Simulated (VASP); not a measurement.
# Ge (P3m1) in VASP: notebook, part 2 of 2

VASP 6.6.1. Earlier steps stand in the parts before.

### Step 4. Single point, PBEsol (atom 1 (Ge) moved +0.525 Å along Cartesian [0 0 1])

File INCAR:

```
  PREC = Accurate
  ENCUT = 520
  EDIFF = 1E-6
  ISMEAR = 0
  SIGMA = 0.15
  LREAL = F
  LASPH = T
  NELM = 60
  ALGO = Normal
  ISIF = 2
  LWAVE = F
  LCHARG = T
  GGA = PS
  LELF = T
  LVHAR = T
  NBANDS = 36
```

File KPOINTS:

```
Automatic mesh
0
Gamma
  12 12 8
```

File POSCAR:

```
Ge
1.0
    3.9969678618      0.0000000000      0.0000000000
   -1.9984839309      3.4614757064      0.0000000000
    0.0000000000      0.0000000000      6.5963651449
Ge
4
Direct
    0.6666666667      0.3333333333      0.1425011439
    0.3333333333      0.6666666667      0.5629118567
    0.6666666667      0.3333333333      0.4370881433
    0.3333333333      0.6666666667      0.9370881433
```

Potentials or basis: VASP PAW PBE potentials, release 64 (Ge_d).

The run is started by

```sh
cat potpaw_PBE.64/Ge_d/POTCAR > POTCAR
mpirun -np 1 vasp_std > vasp.out
```

OUTCAR:

```text
PREC = Accurate
   ENCUT = 520
   EDIFF = 1E-6
   ISMEAR = 0
   LREAL = F
   LASPH = T
   NELM = 60
   ISIF = 2
   GGA = PS

 ion  position               nearest neighbor table
   1  0.667  0.333  0.143-   3 1.94   4 2.68   4 2.68   4 2.68
   2  0.333  0.667  0.563-   3 2.45   3 2.45   3 2.45   4 2.47
   3  0.667  0.333  0.437-   1 1.94   2 2.45   2 2.45   2 2.45
   4  0.333  0.667  0.937-   2 2.47   1 2.68   1 2.68   1 2.68

  LATTYP: Found a hexagonal cell.
 ALAT       =     3.9969678618
 C/A-ratio  =     1.6503423027

  Lattice vectors:

 A1 = (   3.9969678618,   0.0000000000,   0.0000000000)
 A2 = (  -1.9984839309,   3.4614757064,   0.0000000000)
 A3 = (   0.0000000000,   0.0000000000,   6.5963651449)

Analysis of symmetry for initial positions (statically):
=====================================================================
 Subroutine PRICEL returns:
 Original cell was already a primitive cell.

 Routine SETGRP: Setting up the symmetry group for a
 hexagonal supercell.

 Subroutine GETGRP returns: Found  6 space group operations
 (whereof  6 operations were pure point group operations)
 out of a pool of 24 trial point group operations.

The static configuration has the point symmetry C_3v.

Analysis of symmetry for dynamics (positions and initial velocities):
=====================================================================
 Subroutine PRICEL returns:
 Original cell was already a primitive cell.

 Routine SETGRP: Setting up the symmetry group for a
 hexagonal supercell.

 Subroutine GETGRP returns: Found  6 space group operations
 (whereof  6 operations were pure point group operations)
 out of a pool of 24 trial point group operations.

The dynamic configuration has the point symmetry C_3v.

 Subroutine INISYM returns: Found  6 space group operations
 (whereof  6 operations are pure point group operations),
[... 116 lines left out ...]
   EFERMI_NEDOS =   21; number of points for ismear=-14 and -15
   IALGO  =     38    algorithm
   IMIX   =      4    mixing-type and parameters
     AMIX     =   0.40;   BMIX     =  1.00
     AMIX_MAG =   1.60;   BMIX_MAG =  1.00
  volume/ion in A,a.u.               =      22.82       153.97
  Fermi-wavevector in a.u.,A,eV,Ry     =   1.391144  2.628880 26.331090  1.935281
  Thomas-Fermi vector in A             =   2.515011
   LORBIT       =      0    0 simple, 1 ext, 2 COOP (PROOUT), +10 PAW based schemes
   GGA     = PS    functional components
   LHFCALC =     F    Hartree Fock is set to
   AEXX    =    0.0000 exact exchange contribution
   IVDW    =     0    specifies the selected vdW correction
   LEPSILON=     F    determine dielectric tensor
   LRPA    =     F    only Hartree local field effects (RPA)
 non-spin polarized calculation
 Gauss-broadening in eV      SIGMA  =   0.15
  energy-cutoff  :      520.00
  volume of cell :       91.26
 maximum number of plane-waves:      2491
 NGX is ok and might be reduce to    30

 number of electron      56.0000052 magnetization

 Free energy of the ion-electron system (eV)
  ---------------------------------------------------
  ext. energy  EPLUGINS =         0.00000000
  ---------------------------------------------------
  free energy    TOTEN  =       -17.07644847 eV

  energy without entropy =      -17.06149642  energy(sigma->0) =      -17.06897245

 E-fermi :   4.8536     XC(G=0): -10.1001

 val. band max:        4.8450450392   @ k =   0.0000   0.0000   0.1250
 cond. band min:       4.8605239512   @ k =   0.0833   0.0833   0.2500
 fundamental gap:      0.0154789120
 Fermi energy:         4.8535628982

 k-point     1 :       0.0000    0.0000    0.0000
  band No.  band energies     occupation
      1     -20.9677      2.00000
      2     -20.5775      2.00000
      3     -20.5775      2.00000
      4     -20.4135      2.00000
      5     -20.4135      2.00000
      6     -20.2106      2.00000
[... 925 lines left out ...]
     35      10.4719      0.00000
     36      10.9750      0.00000

 [... further k-points ...]

------------------------ aborting loop because EDIFF is reached ----------------------------------------

  FORCE on cell =-STRESS in cart. coord.  units (eV):
  Direction    XX          YY          ZZ          XY          YZ          ZX
  --------------------------------------------------------------------------------------
  -------------------------------------------------------------------------------------
  Total       -1.6724356     -1.6724356     18.4256540      0.0000000      0.0000000      0.0000000
  in kB      -29.3604944    -29.3604944    323.4721258      0.0000000      0.0000000      0.0000000
  external PRESSURE =      88.2503790 kB  Pullay stress =       0.0000000 kB

 VOLUME and BASIS-vectors are now :
 -----------------------------------------------------------------------------
  energy-cutoff  :      520.00
  volume of cell :       91.26
      direct lattice vectors                 reciprocal lattice vectors
     3.996967862  0.000000000  0.000000000     0.250189652  0.144447063  0.000000000
    -1.998483931  3.461475706  0.000000000     0.000000000  0.288894126  0.000000000
     0.000000000  0.000000000  6.596365145     0.000000000  0.000000000  0.151598642

 POSITION                                       TOTAL-FORCE (eV/Angst)
 -----------------------------------------------------------------------------------
      1.99848      1.15383      0.93999        -0.000000      0.000000    -12.838099
     -0.00000      2.30765      3.71317        -0.000000     -0.000000      0.627978
      1.99848      1.15383      2.88319         0.000000      0.000000     10.054961
     -0.00000      2.30765      6.18138         0.000000     -0.000000      2.155160
 -----------------------------------------------------------------------------------
    total drift:                               -0.000000      0.000000      0.000563

  FREE ENERGIE OF THE ION-ELECTRON SYSTEM (eV)
  ---------------------------------------------------
  free  energy   TOTEN  =       -17.0764484703 eV

  energy  without entropy=      -17.0614964246  energy(sigma->0) =      -17.06897245
```

OSZICAR:

```text
N       E                     dE             d eps       ncg     rms          rms(c)
DAV:   1     0.504288494002E+03    0.50429E+03   -0.28232E+04 10804   0.430E+03
DAV:   2     0.711434606453E+02   -0.43315E+03   -0.42203E+03  9432   0.820E+02
DAV:   3    -0.125904825406E+02   -0.83734E+02   -0.82662E+02 10332   0.212E+02
DAV:   4    -0.174087895765E+02   -0.48183E+01   -0.47910E+01 11048   0.605E+01
DAV:   5    -0.175109992157E+02   -0.10221E+00   -0.10214E+00 10568   0.948E+00    0.518E+00
DAV:   6    -0.171856944380E+02    0.32530E+00   -0.30869E-01 13896   0.110E+01    0.291E+00
DAV:   7    -0.170762343255E+02    0.10946E+00   -0.25768E-01 10384   0.515E+00    0.541E-01
DAV:   8    -0.170757488927E+02    0.48543E-03   -0.43872E-02 12148   0.515E+00    0.226E-01
DAV:   9    -0.170763139861E+02   -0.56509E-03   -0.82947E-03 11344   0.116E+00    0.101E-01
DAV:  10    -0.170764144242E+02   -0.10044E-03   -0.77838E-04 11156   0.924E-01    0.254E-02
DAV:  11    -0.170764433884E+02   -0.28964E-04   -0.15739E-04 14508   0.239E-01    0.150E-02
DAV:  12    -0.170764471777E+02   -0.37893E-05   -0.30235E-05 11756   0.103E-01    0.440E-03
DAV:  13    -0.170764482914E+02   -0.11137E-05   -0.91024E-06 10484   0.691E-02    0.166E-03
DAV:  14    -0.170764484703E+02   -0.17890E-06   -0.11021E-06  6620   0.158E-02
   1 F= -.17076448E+02 E0= -.17068972E+02  d E =-.149520E-01
```

stdout:

```text
POSCAR found type information on POSCAR Ge
 POSCAR found :  1 types and       4 ions
 scaLAPACK will be used
 -----------------------------------------------------------------------------
|                                                                             |
|                                                                             |
|     You enforced a specific xc type in the INCAR file but a different       |
|     I HOPE YOU KNOW WHAT YOU ARE DOING!                                     |
|                                                                             |
 -----------------------------------------------------------------------------

 LDA part: xc-table for (Slater+PW92), standard interpolation
 POSCAR, INCAR and KPOINTS ok, starting setup
 FFT: planning ... GRIDC
 FFT: planning ... GRID_SOFT
 FFT: planning ... GRID
 WAVECAR not read
 entering main loop
```

Run time: 12 min. Hardware: 1 thread of Intel Xeon 8259CL, shared host; peak memory 0.41 GiB.

What came out:

| Item | Value |
| --- | --- |
| Free energy | -17.0764 eV |
| Pressure | 8.8 GPa |
| Largest force | 12.838 eV/Å |
| Band gap on the k mesh | zero (bands 28 and 29 overlap by 1.25 eV) |

Forces on the atoms (eV/Å):
```
Ge    0.000   0.000 -12.838
Ge    0.000   0.000   0.628
Ge    0.000   0.000  10.055
Ge    0.000   0.000   2.155
```

Stress tensor (GPa, compression positive):
```
-2.94  0.00  0.00
 0.00 -2.94  0.00
 0.00  0.00 32.35
```

Levels at points of the mesh, in eV from the Fermi level:
```tsv
k point	band 24	band 25	band 26	band 27	band 28	band 29	band 30	band 31	band 32	band 33
(0.00, 0.00, 0.00)	-1.89	-1.89	-1.45	-0.25	0.40	1.05	1.05	1.65	1.65	4.01
(0.50, 0.00, 0.00)	-6.35	-4.87	-3.48	-3.39	-0.45	0.45	1.81	2.42	2.43	4.78
(0.00, 0.00, 0.50)	-4.87	-1.68	-1.68	0.08	0.08	0.29	2.15	2.87	2.87	3.87
(0.50, 0.00, 0.50)	-7.07	-3.31	-3.15	-2.41	-1.31	-0.42	0.43	1.71	3.25	4.64
```

Caveat: the cell differs from its parent crystal (atom 1 (Ge) moved +0.525 Å along Cartesian [0 0 1]); the stress differs along the axes, from -3 to 32 GPa; the PAW data sets were made with another functional, which shifts forces and pressure a little.

### Step 5. The runs side by side

```csv
cell,gap on the mesh (eV),pressure (GPa),largest force (eV/Å)
"as given, atomic positions A",none,1.9,5.17
"as given, atomic positions B",none,0.3,1.47
"as given, atomic positions C",none,8.8,12.84
```

Alike in all rows: task single point; level PBEsol; potentials or basis VASP PAW PBE potentials, release 64 (Ge_d); no spin polarisation; k mesh 12 × 12 × 8; cutoff (eV) 520; smearing gaussian 0.15 eV.

Caveats: the PAW data sets were made with another functional, which shifts forces and pressure a little; semilocal functionals underestimate gaps, and a narrow one can read as zero (at least some runs); the stress differs along the axes, from -2 to 10 GPa (at least some runs); the stress differs along the axes, from -3 to 32 GPa (at least some runs).

Absolute energies hang on the potentials; compare differences alone.

The gap in the log of VASP goes by the Fermi energy; the results here count the filled bands.